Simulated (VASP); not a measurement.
The system is Hf4Si.

```xyz
5
Lattice="4.3660 0.0000 0.0000 -2.1830 3.7811 0.0000 0.0000 0.0000 6.6722" Properties=species:S:1:pos:R:3 pbc="T T T"
Hf    0.0000    2.5207    0.0000
Hf    2.1830    1.2604    0.0000
Hf    0.0000    0.0000    5.5213
Hf    0.0000    0.0000    1.1508
Si    0.0000    0.0000    3.3361
```

The cell was generated, and may not be a known phase.

```yaml
Program: VASP 6.6.1
Task: relaxation of cell and atoms
Functional: PBE
Potentials_or_basis: VASP PAW PBE potentials, release 64 (Hf_pv, Si)
Cutoff: 500 eV
k_mesh: 4 × 4 × 3
Occupations: gaussian, width 0.2 eV
Spin: no spin polarisation
```

At the start: pressure 49.5 GPa; volume 22.03 Å³/atom.

Question: Where does the relaxation end?

Answer: Over 9 steps the energy falls by 1443.4 meV/atom and the volume is 32.75 Å³/atom (+48.7 %); space group P6/mmm (No. 191, to 0.1 Å) before and after.

The path:
| step | energy change (eV) | largest force (eV/Å) | pressure (GPa) | volume (Å³) |
| --- | --- | --- | --- | --- |
| 1 | 0.0000 | 1.3621 | 49.50 | 110.15 |
| 2 | -2.4314 | 1.3428 | -11.19 | 256.40 |
| 3 | -7.0674 | 0.6837 | -1.97 | 171.10 |
| 4 | -7.0864 | 0.6482 | -1.05 | 168.27 |
| 5 | -7.0892 | 0.6306 | -0.59 | 166.95 |
| 6 | -7.2059 | 0.2539 | -0.17 | 165.05 |
| 7 | -7.2066 | 0.3129 | -0.12 | 164.89 |
| 8 | -7.2143 | 0.1601 | -0.08 | 164.30 |
| 9 | -7.2168 | 0.0274 | -0.03 | 163.74 |

Final structure:
```
CELL_PARAMETERS angstrom
4.75439 0.00000 0.00000
-2.37720 4.11743 0.00000
0.00000 0.00000 8.36461
ATOMIC_POSITIONS crystal
Hf 0.33333 0.66667 0.00000
Hf 0.66667 0.33333 0.00000
Hf 0.00000 0.00000 0.82204
Hf 0.00000 0.00000 0.17796
Si 0.00000 0.00000 0.50000
```

Caveat: the k points lie up to 0.38 Å⁻¹ apart in the final cell; the volume moved by over 15 % at a fixed basis, so the end points are rough.

Timing: the PBE cell relaxation behind this (5 atoms in its input) took 5.6 min of wall time on one MPI rank of Intel Xeon 8481C. Command: `mpirun -np 1 vasp_std > vasp.out`. The host was shared with other jobs, which can slow a run.
